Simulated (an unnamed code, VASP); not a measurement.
Two plane-wave programs on Si4PI

```
CELL_PARAMETERS angstrom
5.55173 0.00000 0.00000
-2.77587 4.80794 0.00000
0.00000 0.00000 4.22368
ATOMIC_POSITIONS crystal
Si 0.66667 0.33333 0.00000
Si 0.02769 0.51385 0.50000
Si 0.48615 0.51385 0.50000
Si 0.48615 0.97231 0.50000
P 0.33333 0.66667 0.00000
I 0.00000 0.00000 0.00000
```

Change from the starting cell: species swapped into the TmAlNi4 type (P-6m2, No. 187).

Alike in both runs: functional PBE; k mesh 6 × 6 × 4; occupations gaussian, width 0.1 eV; no spin polarisation.

The unnamed code relaxed the structure, and its values are those at the end. VASP's run is a single point on that final structure, the one shown.

```csv
,VASP,unnamed code
version,VASP 6.6.1,unnamed code
potentials or method,"VASP PAW PBE potentials, release 64 (Si, P, I)","scalar-relativistic, plane waves, PAW"
plane-wave cutoff (eV),520,420
valence electrons in the cell,28,38
```

|  | VASP | unnamed code | unnamed code less VASP |
| --- | --- | --- | --- |
| gap on the k mesh at the Fermi level (eV) | none | none | - |
| pressure (GPa) | 0.0 | 0.1 | +0.04 |
| rms of the force components (eV/Å) | 0.005 | 0.007 | +0.0021 |

A gap of «none» marks a metal or a gap that the smearing closes. VASP's potentials hold 28 valence electrons a cell and the unnamed code's 38, so a difference there can come from the potentials and not from the codes.

The k mesh is coarse, so the values compare programs but aren't converged. Spin-orbit coupling is off throughout.

Time and hardware:

|  | unnamed code | VASP |
| --- | --- | --- |
| wall time | 48 s | not given |
| run on | 1 thread | 1 core |
| processor | Arm Neoverse N1 | Intel Xeon Platinum 8259CL (Skylake/Cascade Lake) |
| launch command | `dft run input.yaml --threads 1 --pin off --max-ram 2560MiB --backend cpu --events-out ev --progress --plain --runs-dir out` | `mpirun -np 1 vasp_std > vasp.out` |

Each time is that of a single run on a host shared with other jobs, which can slow it. The unnamed code's time covers its whole relaxation, of 4 steps. The unnamed code was a development build. These times show the scale of the cost.
